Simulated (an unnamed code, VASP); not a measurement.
Two plane-wave programs on Mg3Zr2CuSi3

```
Mg Zr Si Cu
1.0
     7.65036    0.00000    0.00000
    -3.82518    6.62540    0.00000
     0.00000    0.00000    3.16827
Mg Zr Si Cu
3 2 3 1
Direct
  0.25358 0.00000 0.00000
  0.74642 0.74642 0.00000
  0.00000 0.25358 0.00000
  0.66667 0.33333 0.00000
  0.33333 0.66667 0.00000
  0.62440 0.00000 0.50000
  0.00000 0.62440 0.50000
  0.37560 0.37560 0.50000
  0.00000 0.00000 0.50000
```

Alike in both runs: functional PBE; k mesh 3 × 3 × 4; occupations gaussian, width 0.2 eV; no spin polarisation.

The unnamed code relaxed the structure, and its values are those at the end. VASP's run is a single point on that final structure, the one shown.

|  | VASP | unnamed code |
| --- | --- | --- |
| version | VASP 6.6.1 | unnamed code |
| potentials or method | VASP PAW PBE potentials, release 64 (Mg, Zr_sv, Si, Cu) | scalar-relativistic, plane waves, PAW |
| plane-wave cutoff (eV) | 520 | 420 |
| valence electrons in the cell | 53 | 85 |

|  | VASP | unnamed code | unnamed code less VASP |
| --- | --- | --- | --- |
| gap on the k mesh at the Fermi level (eV) | none | none | - |
| pressure (GPa) | 0.0 | 0.1 | +0.03 |

A gap of «none» marks a metal or a gap that the smearing closes. VASP's potentials hold 53 valence electrons a cell and the unnamed code's 85, so a difference there can come from the potentials and not from the codes.

The k mesh is coarse, so the values compare programs but aren't converged.

How long it took:

|  | unnamed code | VASP |
| --- | --- | --- |
| wall time | 75 s | not given |
| run on | 1 thread | 1 core |
| processor | AMD EPYC 7R43 (Zen 3) | Intel Xeon 8259CL |
| launch command | `dft run input.yaml --threads 1 --pin off --max-ram 2560MiB --backend cpu --events-out ev --progress --plain --runs-dir out` | `mpirun -np 1 vasp_std > vasp.out` |

Each run was timed once on a shared host, so it is rough. The unnamed code's time covers its whole relaxation, of 12 steps. The unnamed code was a development build.
